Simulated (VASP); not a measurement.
# CdSe (Fm-3m) in VASP: a series of runs, part 2 of 2

VASP 6.6.1.

## 5. Single point, PBE+D3(BJ), collinear spin, ferromagnetic start

INCAR

```
  PREC = Accurate
  ENCUT = 520
  EDIFF = 1E-7
  ISMEAR = 0
  SIGMA = 0.1
  LREAL = False
  LASPH = True
  NELM = 150
  ALGO = Normal
  ISIF = 2
  LWAVE = False
  LCHARG = False
  ISPIN = 2
  MAGMOM = 0 0.1
  LORBIT = 11
  GGA = PE
  IVDW = 12
  ISYM = 0
  NBANDS = 20
```

KPOINTS

```
Automatic mesh
0
Gamma
  1 2 2
  0.5 0.5 0.5
```

POSCAR

```
CdSe
1.0
    0.0000000000      2.8739580000      2.8739580000
    2.8739580000      0.0000000000      2.8739580000
    2.8739580000      2.8739580000      0.0000000000
Cd Se
1 1
Direct
    0.0000000000      0.0000000000      0.0000000000
    0.5000000000      0.5000000000      0.5000000000
```

Potentials or basis: VASP PAW PBE potentials, release 64 (Cd, Se).

On the command line:

```bash
$ cat potpaw_PBE.64/Cd/POTCAR potpaw_PBE.64/Se/POTCAR > POTCAR
$ mpirun -np 1 vasp_std > vasp.out
```

OUTCAR:

```text
PREC = Accurate
   ENCUT = 520
   EDIFF = 1E-7
   ISMEAR = 0
   LREAL = False
   LASPH = True
   NELM = 150
   ISIF = 2
   ISPIN = 2
   LORBIT = 11
   GGA = PE
   IVDW = 12
   ISYM = 0
 IVDW          = 12

 ion  position               nearest neighbor table
   1  0.000  0.000  0.000-   2 2.87   2 2.87   2 2.87   2 2.87   2 2.87   2 2.87
   2  0.500  0.500  0.500-   1 2.87   1 2.87   1 2.87   1 2.87   1 2.87   1 2.87

IMPORTANT INFORMATION: All symmetrisations will be switched off!
NOSYMM: (Re-)initialisation of all symmetry stuff for point group C_1.

[... 262 lines left out ...]
 -----------------------------------------------------------------------------
  energy-cutoff  :      520.00
  volume of cell :       47.48
      direct lattice vectors                 reciprocal lattice vectors
     0.000000000  2.873958000  2.873958000    -0.173976098  0.173976098  0.173976098
     2.873958000  0.000000000  2.873958000     0.173976098 -0.173976098  0.173976098
     2.873958000  2.873958000  0.000000000     0.173976098  0.173976098 -0.173976098

 POSITION                                       TOTAL-FORCE (eV/Angst)
 -----------------------------------------------------------------------------------
      0.00000      0.00000      0.00000        -0.000000      0.000000      0.000000
      2.87396      2.87396      2.87396         0.000000     -0.000000     -0.000000
 -----------------------------------------------------------------------------------
    total drift:                               -0.000000     -0.000000      0.000000

  FREE ENERGIE OF THE ION-ELECTRON SYSTEM (eV)
  ---------------------------------------------------
  free  energy   TOTEN  =        -7.7475320571 eV

  energy  without entropy=       -7.7475320571  energy(sigma->0) =       -7.74753206

 total charge

# of ion       s       p       d       tot
------------------------------------------
    1        0.423   0.234   9.574  10.231
    2        1.477   2.245   0.021   3.743
--------------------------------------------------
tot          1.900   2.479   9.595  13.974

 magnetization (x)

# of ion       s       p       d       tot
------------------------------------------
    1       -0.000   0.000  -0.000  -0.000
    2       -0.000  -0.000   0.000  -0.000
--------------------------------------------------
tot         -0.000  -0.000  -0.000  -0.000
```

OSZICAR:

```text
N       E                     dE             d eps       ncg     rms          rms(c)
DAV:   1     0.102361776890E+03    0.10236E+03   -0.83875E+03   176   0.799E+02
DAV:   2    -0.276999067271E+01   -0.10513E+03   -0.97649E+02   176   0.214E+02
DAV:   3    -0.717542903678E+01   -0.44054E+01   -0.43778E+01   188   0.438E+01
DAV:   4    -0.719462801205E+01   -0.19199E-01   -0.19195E-01   188   0.276E+00
DAV:   5    -0.719468598322E+01   -0.57971E-04   -0.57970E-04   188   0.150E-01    0.517E+00
DAV:   6    -0.699372525358E+01    0.20096E+00   -0.24124E-01   176   0.529E+00    0.413E+00
DAV:   7    -0.697287727252E+01    0.20848E-01   -0.72293E-02   180   0.168E+00    0.177E+00
DAV:   8    -0.697182451878E+01    0.10528E-02   -0.99845E-03   168   0.946E-01    0.224E-01
DAV:   9    -0.697189120703E+01   -0.66688E-04   -0.53999E-04   180   0.195E-01    0.126E-01
DAV:  10    -0.697193252412E+01   -0.41317E-04   -0.10145E-04   184   0.755E-02    0.463E-02
DAV:  11    -0.697194862141E+01   -0.16097E-04   -0.20358E-05   180   0.409E-02    0.278E-02
DAV:  12    -0.697195379310E+01   -0.51717E-05   -0.61329E-06   180   0.191E-02    0.779E-03
DAV:  13    -0.697195392265E+01   -0.12955E-06   -0.44189E-07   180   0.464E-03    0.226E-03
DAV:  14    -0.697195388921E+01    0.33447E-07   -0.65356E-08   132   0.157E-03
   1 F= -.77475321E+01 E0= -.77475321E+01  d E =-.668066E-14  mag=    -0.0000
```

Wall time 8.8 s (1 thread of Intel Xeon 6975P-C, shared host); peak memory 0.19 GiB.

What came out:

```
Free energy                                           : -7.7475 eV
Pressure                                              : -9.8 GPa
Band gap on the k mesh                                : 3.07 eV, indirect (least direct gap 4.03 eV)
Net moment                                            : 0.00 μB per cell
Valence electrons inside the program's atomic spheres : Cd 10.23; Se 3.74
Dispersion energy per atom                            : -0.388 eV
```

Stress tensor (GPa, compression positive):
```
-20.33   0.00   0.00
  0.00  -4.59   3.02
  0.00   3.02  -4.59
```

Caveat: the k points lie up to 1.89 Å⁻¹ apart.

## 6. Single point, PBE+U

INCAR

```
  ALGO = Normal
  EDIFF = 1E-6
  ENCUT = 520
  GGA = PE
  ISIF = 2
  ISMEAR = 0
  LASPH = True
  LCHARG = False
  LDAU = True
  LDAUJ = 0 0
  LDAUL = 2 -1
  LDAUPRINT = 1
  LDAUTYPE = 2
  LDAUU = 7.6 0
  LREAL = False
  LWAVE = False
  NBANDS = 16
  NELM = 150
  PREC = Accurate
  SIGMA = 0.1
```

KPOINTS

```
k-points
0
Gamma
  4 4 4
```

POSCAR is that of step 5.

Potentials or basis: VASP PAW PBE potentials, release 64 (Cd, Se).

On the command line:

```bash
$ cat potpaw_PBE.64/Cd/POTCAR potpaw_PBE.64/Se/POTCAR > POTCAR
$ mpirun -np 1 vasp_std > vasp.out
```

OUTCAR:

```text
EDIFF = 1E-6
   ENCUT = 520
   GGA = PE
   ISIF = 2
   ISMEAR = 0
   LASPH = True
   LREAL = False
   NELM = 150
   PREC = Accurate

 ion  position               nearest neighbor table
   1  0.000  0.000  0.000-   2 2.87   2 2.87   2 2.87   2 2.87   2 2.87   2 2.87
   2  0.500  0.500  0.500-   1 2.87   1 2.87   1 2.87   1 2.87   1 2.87   1 2.87

  LATTYP: Found a face centered cubic cell.
 ALAT       =     5.7479160000

  Lattice vectors:

 A1 = (   0.0000000000,   2.8739580000,   2.8739580000)
 A2 = (   2.8739580000,   0.0000000000,   2.8739580000)
 A3 = (   2.8739580000,   2.8739580000,   0.0000000000)

Analysis of symmetry for initial positions (statically):
=====================================================================
 Subroutine PRICEL returns:
 Original cell was already a primitive cell.

 Routine SETGRP: Setting up the symmetry group for a
 face centered cubic supercell.

 Subroutine GETGRP returns: Found 48 space group operations
 (whereof 48 operations were pure point group operations)
 out of a pool of 48 trial point group operations.

The static configuration has the point symmetry O_h .

Analysis of symmetry for dynamics (positions and initial velocities):
=====================================================================
 Subroutine PRICEL returns:
 Original cell was already a primitive cell.

 Routine SETGRP: Setting up the symmetry group for a
 face centered cubic supercell.

 Subroutine GETGRP returns: Found 48 space group operations
 (whereof 48 operations were pure point group operations)
 out of a pool of 48 trial point group operations.
[... 152 lines left out ...]
  o =  0.9949  v =  1.0000  0.0000  0.0000  0.0000  0.0000  0.0000  0.0000  0.0000  0.0000  0.0000      0.0000  0.0000  0.0000  0.0000  0.0000  0.0000  0.0000  0.0000  0.0000  0.0000
  o =  0.9949  v =  0.0000  0.0000  0.0000  0.0000  0.0000  1.0000  0.0000  0.0000  0.0000  0.0000      0.0000  0.0000  0.0000  0.0000  0.0000  0.0000  0.0000  0.0000  0.0000  0.0000
  o =  1.0126  v =  0.0000 -0.0000 -0.0043 -0.0000 -1.0000  0.0000  0.0000  0.0000  0.0000  0.0000      0.0000  0.0000  0.0000  0.0000  0.0000  0.0000  0.0000  0.0000  0.0000  0.0000
  o =  1.0126  v =  0.0000  0.0000  0.0000  0.0000  0.0000  0.0000 -0.0000 -0.0043 -0.0000 -1.0000      0.0000  0.0000  0.0000  0.0000  0.0000  0.0000  0.0000  0.0000  0.0000  0.0000
  o =  1.0126  v =  0.0000  0.0000  0.0000  0.0000  0.0000  0.0000 -0.0000 -1.0000  0.0000  0.0043      0.0000  0.0000  0.0000  0.0000  0.0000  0.0000  0.0000  0.0000  0.0000  0.0000
  o =  1.0126  v =  0.0000 -0.0000 -1.0000  0.0000  0.0043  0.0000  0.0000  0.0000  0.0000  0.0000      0.0000  0.0000  0.0000  0.0000  0.0000  0.0000  0.0000  0.0000  0.0000  0.0000

 number of electron      18.0000008 magnetization

 Free energy of the ion-electron system (eV)
  ---------------------------------------------------
  ext. energy  EPLUGINS =         0.00000000
  ---------------------------------------------------
  free energy    TOTEN  =        -4.33101738 eV

  energy without entropy =       -4.32251954  energy(sigma->0) =       -4.32676846

 E-fermi :   1.9421     XC(G=0):  -9.9404

 val. band max:        1.9287519018   @ k =   0.5000   0.5000   0.0000
 cond. band min:       2.4283883247   @ k =   0.0000   0.0000   0.0000
 fundamental gap:      0.4996364228
 Fermi energy:         1.9421099149

 k-point     1 :       0.0000    0.0000    0.0000
  band No.  band energies     occupation
      1     -10.6179      2.00000
      2      -9.4523      2.00000
      3      -9.4523      2.00000
      4      -9.2967      2.00000
      5      -9.2967      2.00000
      6      -9.2967      2.00000
[... 129 lines left out ...]
      3      -9.2733      2.00000
      4      -9.2733      2.00000
      5      -9.1740      2.00000
      6      -8.1603      2.00000
[... 8 lines left out ...]
     15      14.0191      0.00000
     16      16.5912      0.00000

------------------------ aborting loop because EDIFF is reached ----------------------------------------

  FORCE on cell =-STRESS in cart. coord.  units (eV):
  Direction    XX          YY          ZZ          XY          YZ          ZX
  --------------------------------------------------------------------------------------
  -------------------------------------------------------------------------------------
  Total       -0.3734349     -0.3734349     -0.3734349     -0.0000000      0.0000000     -0.0000000
  in kB      -12.6024292    -12.6024292    -12.6024292     -0.0000000      0.0000000     -0.0000000
  external PRESSURE =     -12.6024292 kB  Pullay stress =       0.0000000 kB

 VOLUME and BASIS-vectors are now :
 -----------------------------------------------------------------------------
  energy-cutoff  :      520.00
  volume of cell :       47.48
      direct lattice vectors                 reciprocal lattice vectors
     0.000000000  2.873958000  2.873958000    -0.173976098  0.173976098  0.173976098
     2.873958000  0.000000000  2.873958000     0.173976098 -0.173976098  0.173976098
     2.873958000  2.873958000  0.000000000     0.173976098  0.173976098 -0.173976098

 POSITION                                       TOTAL-FORCE (eV/Angst)
 -----------------------------------------------------------------------------------
      0.00000      0.00000      0.00000         0.000000      0.000000      0.000000
      2.87396      2.87396      2.87396        -0.000000     -0.000000     -0.000000
 -----------------------------------------------------------------------------------
    total drift:                               -0.000000      0.000000      0.000000

  FREE ENERGIE OF THE ION-ELECTRON SYSTEM (eV)
  ---------------------------------------------------
  free  energy   TOTEN  =        -4.3310173754 eV

  energy  without entropy=       -4.3225195351  energy(sigma->0) =       -4.32676846
```

stdout:

```text
POSCAR found type information on POSCAR CdSe
 POSCAR found :  2 types and       2 ions
 scaLAPACK will be used
 LDA part: xc-table for (Slater+PW92), standard interpolation
 POSCAR, INCAR and KPOINTS ok, starting setup
 FFT: planning ... GRIDC
 FFT: planning ... GRID_SOFT
 FFT: planning ... GRID
 WAVECAR not read
 entering main loop
```

Wall time 8.7 s (1 thread of Intel Xeon 6975P-C, shared host); peak memory 0.16 GiB.

What came out:

| Quantity | Value |
| --- | --- |
| Free energy | -4.3310 eV |
| Pressure | -1.3 GPa |

Levels at points of the mesh, in eV from the Fermi level:
```tsv
k point	band 5	band 6	band 7	band 8	band 9	band 10	band 11	band 12	band 13	band 14
(0.00, 0.00, 0.00)	-11.24	-11.24	-0.29	-0.29	-0.29	0.49	8.36	8.36	8.36	10.19
(0.50, 0.00, 0.00)	-11.16	-11.16	-4.73	-0.06	-0.06	3.40	5.67	5.67	6.24	11.10
(0.50, 0.50, 0.00)	-11.12	-9.91	-3.73	-1.71	-1.71	-0.01	5.26	10.06	10.70	10.70
```

Eigenvalues of the final occupation matrices:
```csv
site,spin,trace,eigenvalues
site 1 d,1,5.01,0.99 0.99 0.99 1.01 1.01
site 1 d,2,5.01,0.99 0.99 0.99 1.01 1.01
```

Caveat: the k points lie up to 0.47 Å⁻¹ apart; U without spin polarisation on a metal has little footing.

## 7. Summary

```tsv
level	spin	U	cell	k mesh	smearing	gap on the mesh (eV)	pressure (GPa)	moment (μB)
PBE	off	-	a = 4.064 Å, angles 60.0°, 2 atoms	5 × 5 × 5	gaussian 0.1 eV	0.08	0.2	-
PBE	off	-	a = 4.600 Å, angles 60.0°, 2 atoms	4 × 4 × 4	methfessel-paxton 0.27 eV	none	-8.6	-
PBE	collinear, ferromagnetic start	-	a = 4.064 Å, angles 60.0°, 2 atoms	2 × 2 × 2	fermi-dirac 0.025852 eV	none	7.3	0.98
PBE+D3(BJ)	collinear, ferromagnetic start	-	a = 4.064 Å, angles 60.0°, 2 atoms	1 × 2 × 2, shifted	gaussian 0.1 eV	3.07	-9.8	0.00
PBE+U	off	Cd d U = 7.6 eV	a = 4.064 Å, angles 60.0°, 2 atoms	4 × 4 × 4	gaussian 0.1 eV	-	-1.3	-
```

Alike in all rows: task single point; potentials or basis VASP PAW PBE potentials, release 64 (Cd, Se); cutoff (eV) 520.

Caveats: some runs use coarse meshes; U without spin polarisation on a metal has little footing (some runs).

Absolute energies hang on the potentials; compare differences alone.
